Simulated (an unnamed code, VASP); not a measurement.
# Si2F3: VASP beside the unnamed code

```xyz
10
Lattice="2.4290 1.4024 7.2854 -2.4290 1.4024 7.2854 0.0000 -2.8048 7.2854" Properties=species:S:1:pos:R:3 pbc="T T T"
Si    0.0000    0.0000   18.8023
Si    0.0000    0.0000   13.9818
Si    0.0000    0.0000    3.0538
Si    0.0000    0.0000    7.8743
F     0.0002   -1.4024    9.1067
F     1.2144    0.7014    9.1067
F    -1.2146    0.7010    9.1067
F    -0.0002    1.4024   12.7494
F    -1.2144   -0.7014   12.7494
F     1.2146   -0.7010   12.7494
```

Alike in both runs: functional PBE; k mesh 6 × 6 × 6; occupations gaussian, width 0.1 eV; no spin polarisation.

The unnamed code relaxed the structure, and its values are those at the end. VASP's run is a single point on that final structure, the one shown.

|  | VASP | unnamed code |
| --- | --- | --- |
| version | VASP 6.6.1 | unnamed code |
| potentials or method | VASP PAW PBE potentials, release 64 (Si, F) | scalar-relativistic, plane waves, PAW |
| plane-wave cutoff (eV) | 520 | 420 |
| valence electrons in the cell | 58 | 58 |

```tsv
	VASP	unnamed code	unnamed code less VASP
gap on the k mesh at the Fermi level (eV)	none	none	-
pressure (GPa)	0.1	0.1	+0.06
rms of the force components (eV/Å)	0.018	0.003	-0.0153
```

A gap of «none» marks a metal or a gap that the smearing closes. With one functional, cell and mesh, what is left measures potentials, basis and numerics.

Run times:

|  | VASP | unnamed code |
| --- | --- | --- |
| wall time | not given | 123 s |
| run on | 1 core | 1 thread |
| processor | Intel Xeon Platinum 8488C (Sapphire Rapids) | Intel Xeon 6975P-C (Granite Rapids) |
| launch command | `mpirun -np 1 vasp_std > vasp.out` | `dft run input.yaml --threads 1 --pin off --max-ram 2560MiB --backend cpu --events-out ev --progress --plain --runs-dir out` |

Each run was timed once on a host shared with other jobs, which can slow it. The unnamed code's time covers its whole relaxation, of 25 steps. The unnamed code was a development build. These times show the scale of the cost.
